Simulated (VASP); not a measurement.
Here is a VASP 6.6.1 calculation.

File POSCAR:

```
GdSi2
1.0
    4.0593057695      0.0000000000      0.0000000000
   -2.0296528848      3.5154619181      0.0000000000
    0.0000000000      0.0000000000      4.0714962500
Gd Si
1 2
Direct
    0.0000000000      0.0000000000      0.0000000000
    0.6666666667      0.3333333333      0.5000000000
    0.3333333333      0.6666666667      0.5000000000
```

INCAR.step1

```
SYSTEM = GdSi2
  PREC = Accurate
  ENCUT = 520
  EDIFF = 1E-7
  ISMEAR = -1
  SIGMA = 0.05
  LREAL = .False.
  LASPH = .True.
  NELM = 150
  ALGO = Normal
  ISIF = 2
  LWAVE = .False.
  LCHARG = .True.
  ISPIN = 2
  MAGMOM = 6.8 0 0
  LMAXMIX = 6
  GGA = CA
  NBANDS = 24
```

Contents of KPOINTS.step1:

```
regular mesh
0
Gamma
  8 8 7
  0 0 0
```

INCAR.step2

```
SYSTEM = GdSi2
  PREC = Accurate
  ENCUT = 520
  EDIFF = 1E-7
  ISMEAR = -5
  SIGMA = 0.05
  LREAL = .False.
  LASPH = .True.
  NELM = 150
  ALGO = Normal
  ISIF = 2
  LWAVE = .False.
  LCHARG = .False.
  ISPIN = 2
  MAGMOM = 6.8 0 0
  LORBIT = 10
  LMAXMIX = 6
  GGA = CA
  NEDOS = 1001
  ICHARG = 11
```

KPOINTS.step2

```
regular mesh
0
Gamma
  12 12 11
  0 0 0
```

Potentials or basis: VASP PAW PBE potentials, release 64 (Gd, Si).

The run is started by

```console
$ cat potpaw_PBE.64/Gd/POTCAR potpaw_PBE.64/Si/POTCAR > POTCAR
$ cp INCAR.step1 INCAR
$ cp KPOINTS.step1 KPOINTS
$ mpirun -np 1 vasp_std > vasp.out
$ cp INCAR.step2 INCAR
$ cp KPOINTS.step2 KPOINTS
$ mpirun -np 1 vasp_std > vasp.out
```

Q: What does it give for the net moment?

A: 6.60 μB per cell.

Q: Predict the site moments.

A: Gd +6.64; Si -0.04 μB.

 The state reached can hang on the start; a lower one may exist.

Run time: the VASP run behind this (3 atoms in its input) took 6.6 min of wall time on one MPI rank of Intel Xeon Platinum 8488C (Sapphire Rapids). The host was shared, so the time is rough.
